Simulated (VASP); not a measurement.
# CrCuO2 (R-3m) in VASP: notebook

The runs below take CrCuO2 through single point, with PBEsol.

All numbers are computed with VASP 6.6.1; they aren't measurements. Logs are shortened: lines on timing, memory, paths and dates and some standing lists are left out, and cuts for length are marked.

### 1 The cell of the first run

Symmetry: R-3m, No. 166, trigonal system. The conventional cell has a = 2.913 Å, b = 2.913 Å, c = 16.751 Å, α = 90.00°, β = 90.00°, γ = 120.00°. Within 2.6 Å of Cr (site symmetry -3m) lie 6 O at 1.95 Å. Cu (site symmetry -3m) has 2 O at 1.81 Å within 2.4 Å. O (site symmetry 3m) has 1 Cu at 1.81 Å and 3 Cr at 1.95 Å within 2.4 Å.

### 2 Single point, PBEsol, collinear spin, ferromagnetic start (10.26 Å³/atom)

INCAR reads:

```
SYSTEM = CrCuO2
PREC     = Accurate       ! precision mode
ENCUT    = 600            ! plane-wave cutoff, eV
EDIFF    = 1E-6           ! SCF threshold, eV
ISMEAR   = -1             ! smearing method
SIGMA    = 0.08           ! smearing width, eV
LREAL    = .False.        ! projectors in reciprocal space
LASPH    = .True.         ! aspherical terms in the spheres
NELM     = 200            ! most SCF steps
ALGO     = Normal         ! electronic algorithm
ISIF     = 2              ! what is computed and relaxed
LWAVE    = .False.        ! write WAVECAR
LCHARG   = .False.        ! write CHGCAR
ISPIN    = 2              ! spin polarisation
MAGMOM   = 3 0 0 0        ! initial moments
LORBIT   = 11             ! projections on sites
LMAXMIX  = 4              ! l up to which the mixer works
GGA      = PS             ! functional
NBANDS   = 30             ! bands
GGA_COMPAT= .False.
```

KPOINTS reads:

```
Automatic mesh
0
Gamma
  11 11 11
  0 0 0
```

POSCAR reads:

```
CrCuO2
1.0
    1.4563506678      0.8408244501      5.5836408197
   -1.4563506678      0.8408244501      5.5836408197
    0.0000000000     -1.6816489002      5.5836408197
Cr Cu O
1 1 2
Direct
    0.5000000000      0.5000000000      0.5000000000
    0.0000000000      0.0000000000      0.0000000000
    0.1079200000      0.1079200000      0.1079200000
    0.8920800000      0.8920800000      0.8920800000
```

Potentials or basis: VASP PAW PBE potentials, release 64 (Cr_pv, Cu, O).

The run is started by

```console
$ cat potpaw_PBE.64/Cr_pv/POTCAR potpaw_PBE.64/Cu/POTCAR potpaw_PBE.64/O/POTCAR > POTCAR
$ mpirun -np 1 vasp_std > vasp.out
```

OUTCAR:

```text
SYSTEM = CrCuO2
   PREC = Accurate
   ENCUT = 600
   EDIFF = 1E-6
   ISMEAR = -1
   LREAL = .False.
   LASPH = .True.
   NELM = 200
   ISIF = 2
   ISPIN = 2
   LORBIT = 11
   GGA = PS

 ion  position               nearest neighbor table
   1  0.500  0.500  0.500-   3 1.95   3 1.95   4 1.95   4 1.95   3 1.95   4 1.95
   2  0.000  0.000  0.000-   3 1.81   4 1.81
   3  0.108  0.108  0.108-   2 1.81   1 1.95   1 1.95   1 1.95
   4  0.892  0.892  0.892-   2 1.81   1 1.95   1 1.95   1 1.95

  LATTYP: Found a trigonal (rhomboedric) cell.
 ALAT       =     5.8313795818
 COS(alpha) =     0.8752561078

  Lattice vectors:

 A1 = (   1.4563506678,   0.8408244501,   5.5836408197)
 A2 = (  -1.4563506678,   0.8408244501,   5.5836408197)
 A3 = (   0.0000000000,  -1.6816489002,   5.5836408197)

Analysis of symmetry for initial positions (statically):
=====================================================================
 Subroutine PRICEL returns:
 Original cell was already a primitive cell.

 Routine SETGRP: Setting up the symmetry group for a
 trigonal (rhombohedral) supercell.

 Subroutine GETGRP returns: Found 12 space group operations
 (whereof 12 operations were pure point group operations)
 out of a pool of 12 trial point group operations.

The static configuration has the point symmetry D_3d.

Analysis of symmetry for dynamics (positions and initial velocities):
=====================================================================
 Subroutine PRICEL returns:
 Original cell was already a primitive cell.

 Routine SETGRP: Setting up the symmetry group for a
 trigonal (rhombohedral) supercell.

 Subroutine GETGRP returns: Found 12 space group operations
 (whereof 12 operations were pure point group operations)
 out of a pool of 12 trial point group operations.

The dynamic configuration has the point symmetry D_3d.

Analysis of structural, dynamic, and magnetic symmetry:
=====================================================================
 Subroutine PRICEL returns:
 Original cell was already a primitive cell.

 Routine SETGRP: Setting up the symmetry group for a
 trigonal (rhombohedral) supercell.

 Subroutine GETGRP returns: Found 12 space group operations
 (whereof 12 operations were pure point group operations)
 out of a pool of 12 trial point group operations.

The overall configuration has the point symmetry D_3d.

 Subroutine INISYM returns: Found 12 space group operations
 (whereof 12 operations are pure point group operations),
 and found     1 'primitive' translations

----------------------------------------------------------------------------------------

                                     Primitive cell

  volume of cell :      41.0242

  direct lattice vectors                    reciprocal lattice vectors
     1.456350668  0.840824450  5.583640820     0.343323906  0.198218150  0.059698205
    -1.456350668  0.840824450  5.583640820    -0.343323906  0.198218150  0.059698205
     0.000000000 -1.681648900  5.583640820     0.000000000 -0.396436299  0.059698205

  length of vectors
     5.831379582  5.831379582  5.831379582     0.400905993  0.400905993  0.400905993

  position of ions in fractional coordinates (direct lattice)
     0.500000000  0.500000000  0.500000000
     0.000000000  0.000000000  0.000000000
     0.107920000  0.107920000  0.107920000
     0.892080000  0.892080000  0.892080000

  ion indices of the primitive-cell ions
   primitive index   ion index
                 1           1
                 2           2
                 3           3
                 4           4

----------------------------------------------------------------------------------------

 KPOINTS: Automatic mesh

Automatic generation of k-mesh.
 Grid dimensions read from file:
 generate k-points for:   11   11   11

 Generating k-lattice:

  Cartesian coordinates                     Fractional coordinates (reciprocal lattice)
     0.031211264  0.018019832  0.005427110     0.090909091  0.000000000  0.000000000
    -0.031211264  0.018019832  0.005427110     0.000000000  0.090909091  0.000000000
     0.000000000 -0.036039664  0.005427110     0.000000000  0.000000000  0.090909091

  Length of vectors
     0.036445999  0.036445999  0.036445999

  Shift w.r.t. Gamma in fractional coordinates (k-lattice)
     0.000000000  0.000000000  0.000000000

 Subroutine IBZKPT returns following result:
 ===========================================

 Found    146 irreducible k-points:

 Following reciprocal coordinates:
            Coordinates               Weight
  0.000000  0.000000  0.000000      1.000000
  0.090909  0.000000  0.000000      6.000000
  0.181818  0.000000  0.000000      6.000000
  0.272727  0.000000 -0.000000      6.000000
  0.363636  0.000000  0.000000      6.000000
  0.454545  0.000000  0.000000      6.000000
[... 16 lines left out ...]
 -0.272727  0.181818  0.000000     12.000000
 -0.181818  0.181818  0.000000      6.000000
 [... further k-points ...]
   k-points           NKPTS =    146   k-points in BZ     NKDIM =    146   number of bands    NBANDS=     30
   number of dos      NEDOS =    301   number of ions     NIONS =      4
   total plane-waves  NPLWV = 110592
   dimension x,y,z NGX =    48 NGY =   48 NGZ =   48
   dimension x,y,z NGXF=    96 NGYF=   96 NGZF=   96
   ions per type =               1   1   2
   NGX,Y,Z   is equivalent  to a cutoff of  13.68, 13.68, 13.68 a.u.
   NGXF,Y,Z  is equivalent  to a cutoff of  27.37, 27.37, 27.37 a.u.
 SYSTEM =  CrCuO2
   PREC   = accura    normal or accurate (medium, high low for compatibility)
   ISTART =      0    job   : 0-new  1-cont  2-samecut
   ICHARG =      2    charge: 1-file 2-atom 10-const
   ISPIN  =      2    spin polarized calculation?
   LNONCOLLINEAR =      F non collinear calculations
   LSORBIT =      F    spin-orbit coupling
   LASPH  =      T    aspherical Exc in radial PAW
   ENCUT  =  600.0 eV  44.10 Ry    6.64 a.u.  11.65 11.65 11.65*2*pi/ulx,y,z
   NELM   =    200;   NELMIN=  2; NELMDL= -5     # of ELM steps
   EDIFF  = 0.1E-05   stopping-criterion for ELM
   LREAL  =      F    real-space projection
   EDIFFG = 0.1E-04   stopping-criterion for IOM
   NSW    =      0    number of steps for IOM
   IBRION =     -1    ionic relax: 0-MD 1-quasi-New 2-CG
   NFREE  =      0    steps in history (QN), initial steepest desc. (CG)
   ISIF   =      2    stress and relaxation
   ISYM   =      2    0-nonsym 1-usesym 2-fastsym
   POTIM  = 0.5000    time-step for ionic-motion
   TEBEG  =    0.0;   TEEND  =   0.0 temperature during run
   PSTRESS=    0.0 pullay stress
   NELECT =      35.0000    total number of electrons
   NUPDOWN=      -1.0000    fix difference up-down
   EMIN   =  10.00;   EMAX   =-10.00  energy-range for DOS
   EFERMI =   0.00;   METHOD = LEGACY
   ISMEAR =    -1;   SIGMA  =   0.08  broadening in eV -4-tet -1-fermi 0-gaus
   EFERMI_NEDOS =   21; number of points for ismear=-14 and -15
   IALGO  =     38    algorithm
   IMIX   =      4    mixing-type and parameters
     AMIX     =   0.40;   BMIX     =  1.00
     AMIX_MAG =   1.60;   BMIX_MAG =  1.00
  volume/ion in A,a.u.               =      10.26        69.21
  Fermi-wavevector in a.u.,A,eV,Ry     =   1.552688  2.934155 32.801466  2.410840
  Thomas-Fermi vector in A             =   2.657027
   LORBIT       =     11    0 simple, 1 ext, 2 COOP (PROOUT), +10 PAW based schemes
   GGA     = PS    functional components
   LHFCALC =     F    Hartree Fock is set to
   AEXX    =    0.0000 exact exchange contribution
   IVDW    =     0    specifies the selected vdW correction
   LEPSILON=     F    determine dielectric tensor
   LRPA    =     F    only Hartree local field effects (RPA)
 spin polarized calculation
  energy-cutoff  :      600.00
  volume of cell :       41.02
 maximum number of plane-waves:      1387
   NGX = 23   NGY = 23   NGZ = 23

 number of electron      35.0000010 magnetization       2.9993630

 Free energy of the ion-electron system (eV)
  ---------------------------------------------------
  ext. energy  EPLUGINS =         0.00000000
  ---------------------------------------------------
  free energy    TOTEN  =       -30.59198093 eV

  energy without entropy =      -30.59157801  energy(sigma->0) =      -30.59177947

 E-fermi :   7.2904     XC(G=0): -12.2082

 val. band max:        6.8494070783   @ k =  -0.3636   0.3636   0.0000
 cond. band min:       7.6186102888   @ k =  -0.4545   0.0909   0.0909
 fundamental gap:      0.7692032104
 Fermi energy:         7.2903676487

 spin component 1

 k-point     1 :       0.0000    0.0000    0.0000
  band No.  band energies     occupation
      1     -37.4798      1.00000
      2     -37.3977      1.00000
      3     -37.3977      1.00000
      4     -14.1103      1.00000
      5     -12.3797      1.00000
      6      -2.2257      1.00000
[... 757 lines left out ...]
     28      20.0955      0.00000
     29      21.2752      0.00000

 [... further k-points ...]

 spin component 2

 k-point     1 :       0.0000    0.0000    0.0000
  band No.  band energies     occupation
      1     -34.6039      1.00000
      2     -34.5728      1.00000
      3     -34.5728      1.00000
      4     -13.9718      1.00000
      5     -12.2896      1.00000
      6      -1.8545      1.00000
[... 757 lines left out ...]
     28      20.9131      0.00000
     29      22.1015      0.00000

 [... further k-points ...]

 [bands above 29 left out]

------------------------ aborting loop because EDIFF is reached ----------------------------------------

  FORCE on cell =-STRESS in cart. coord.  units (eV):
  Direction    XX          YY          ZZ          XY          YZ          ZX
  --------------------------------------------------------------------------------------
  -------------------------------------------------------------------------------------
  Total        2.1841662      2.1841662      2.9817030      0.0000000      0.0000000      0.0000000
  in kB       85.3014165     85.3014165    116.4487821      0.0000000      0.0000000      0.0000000
  external PRESSURE =      95.6838717 kB  Pullay stress =       0.0000000 kB

 VOLUME and BASIS-vectors are now :
 -----------------------------------------------------------------------------
  energy-cutoff  :      600.00
  volume of cell :       41.02
      direct lattice vectors                 reciprocal lattice vectors
     1.456350668  0.840824450  5.583640820     0.343323906  0.198218150  0.059698205
    -1.456350668  0.840824450  5.583640820    -0.343323906  0.198218150  0.059698205
     0.000000000 -1.681648900  5.583640820     0.000000000 -0.396436299  0.059698205

 POSITION                                       TOTAL-FORCE (eV/Angst)
 -----------------------------------------------------------------------------------
      0.00000      0.00000      8.37546         0.000000     -0.000000      0.000000
      0.00000      0.00000      0.00000        -0.000000     -0.000000     -0.000000
      0.00000      0.00000      1.80776        -0.000000     -0.000000     -0.104798
      0.00000      0.00000     14.94316        -0.000000      0.000000      0.104798
 -----------------------------------------------------------------------------------
    total drift:                                0.000000      0.000000     -0.000000

  FREE ENERGIE OF THE ION-ELECTRON SYSTEM (eV)
  ---------------------------------------------------
  free  energy   TOTEN  =       -30.5919809334 eV

  energy  without entropy=      -30.5915780072  energy(sigma->0) =      -30.59177947

 total charge

# of ion       s       p       d       tot
------------------------------------------
    1        0.314   6.400   4.197  10.911
    2        0.458   0.365   9.217  10.040
    3        1.546   3.519   0.000   5.065
    4        1.546   3.519   0.000   5.065
--------------------------------------------------
tot          3.865  13.803  13.414  31.082

 magnetization (x)

# of ion       s       p       d       tot
------------------------------------------
    1        0.025   0.028   2.736   2.789
    2        0.023   0.013   0.009   0.045
    3       -0.001   0.008   0.000   0.007
    4       -0.001   0.008   0.000   0.007
--------------------------------------------------
tot          0.045   0.057   2.745   2.848
```

It took 8.6 min on 1 thread of Intel Xeon 6975P-C (Granite Rapids), shared host; peak memory 0.65 GiB.

What came out:

| Item | Value |
| --- | --- |
| Free energy | -30.5920 eV |
| Pressure | 9.6 GPa |
| Largest force | 0.105 eV/Å |
| Band gap on the k mesh | 0.77 eV (least direct gap 1.08 eV) |
| Net moment | 3.00 μB per cell |
| Site moments | Cr +2.79; Cu +0.04; O +0.01 μB |
| Valence electrons inside the program's atomic spheres | Cr 10.91; Cu 10.04; O 5.07 |

Forces in eV/Å, atoms in the order of the input:
```
Cr   0.000  0.000  0.000
Cu   0.000  0.000  0.000
O    0.000  0.000 -0.105
O    0.000  0.000  0.105
```

Caveat: the cell stands under pressure; an empty level that is flat over the whole mesh can mark a ghost state of the potentials, or a narrow d or f band; the PAW data sets were made with another functional, which shifts forces and pressure a little. A k mesh can miss the band edges.

### 3 Single point, PBEsol, collinear spin, ferromagnetic start (8.95 Å³/atom)

This run uses another cell than the first one, of 8.95 Å³/atom.

INCAR reads:

```
PREC     = Accurate       # precision mode
ENCUT    = 600            # plane-wave cutoff, eV
EDIFF    = 1E-6           # SCF threshold, eV
ISMEAR   = -1             # smearing method
SIGMA    = 0.08           # smearing width, eV
LREAL    = False          # projectors in reciprocal space
LASPH    = True           # aspherical terms in the spheres
NELM     = 200            # most SCF steps
ALGO     = Normal         # electronic algorithm
ISIF     = 2              # what is computed and relaxed
LWAVE    = False          # write WAVECAR
LCHARG   = True           # write CHGCAR
ISPIN    = 2              # spin polarisation
MAGMOM   = 3 0 0 0        # initial moments
LORBIT   = 11             # projections on sites
LMAXMIX  = 4              # l up to which the mixer works
GGA      = PS             # functional
LELF     = True           # ELF
LVHAR    = True         
NBANDS   = 30             # bands
GGA_COMPAT= False
```

KPOINTS reads:

```
Automatic mesh
0
Gamma
  11 11 11
```

POSCAR reads:

```
CrCuO2
1.0
    1.3915365743      0.8034040158      5.3351439252
   -1.3915365743      0.8034040158      5.3351439252
    0.0000000000     -1.6068080315      5.3351439252
Cr Cu O
1 1 2
Direct
    0.5000000000      0.5000000000      0.5000000000
    0.0000000000      0.0000000000      0.0000000000
    0.1079200000      0.1079200000      0.1079200000
    0.8920800000      0.8920800000      0.8920800000
```

Potentials or basis: VASP PAW PBE potentials, release 64 (Cr_pv, Cu, O).

The run is started by

```console
$ cat potpaw_PBE.64/Cr_pv/POTCAR potpaw_PBE.64/Cu/POTCAR potpaw_PBE.64/O/POTCAR > POTCAR
$ mpirun -np 1 vasp_std > vasp.out
```

Run time: 32 min. Hardware: 1 thread of Oxide Virtual Turin-like, shared host; peak memory 0.58 GiB.

The run converged. Its results:

```
Free energy                                           : -29.6370 eV
Pressure                                              : 52.7 GPa
Largest force                                         : 0.653 eV/Å
Band gap on the k mesh                                : 0.18 eV (least direct gap 0.50 eV)
Net moment                                            : 2.98 μB per cell
Site moments                                          : Cr +2.70; Cu +0.07; O +0.04 μB
Valence electrons inside the program's atomic spheres : Cr 11.32; Cu 10.24; O 5.16
```

Forces on the atoms (eV/Å):
```
Cr   0.000  0.000  0.000
Cu   0.000  0.000  0.000
O    0.000  0.000 -0.653
O    0.000  0.000  0.653
```

Stress tensor (GPa, compression positive):
```
45.71  0.00  0.00
 0.00 45.71  0.00
 0.00  0.00 66.70
```

Levels at points of the mesh, in eV from the valence-band top:
Spin up:
```csv
k point,band 15,band 16,band 17,band 18,band 19,band 20,band 21,band 22,band 23,band 24
"(0.00, 0.00, 0.00)",-2.94,-2.94,-1.55,-1.55,-1.03,2.64,3.44,3.44,5.28,6.65
```
Spin down:
| k point | band 12 | band 13 | band 14 | band 15 | band 16 | band 17 | band 18 | band 19 | band 20 | band 21 |
| --- | --- | --- | --- | --- | --- | --- | --- | --- | --- | --- |
| (0.00, 0.00, 0.00) | -3.84 | -3.24 | -3.24 | -2.76 | -2.76 | 1.08 | 1.20 | 1.20 | 3.48 | 4.76 |

Caveat: the stress differs along the axes, from 46 to 67 GPa; an empty level that is flat over the whole mesh can mark a ghost state of the potentials, or a narrow d or f band; the PAW data sets were made with another functional, which shifts forces and pressure a little. A k mesh can miss the band edges.
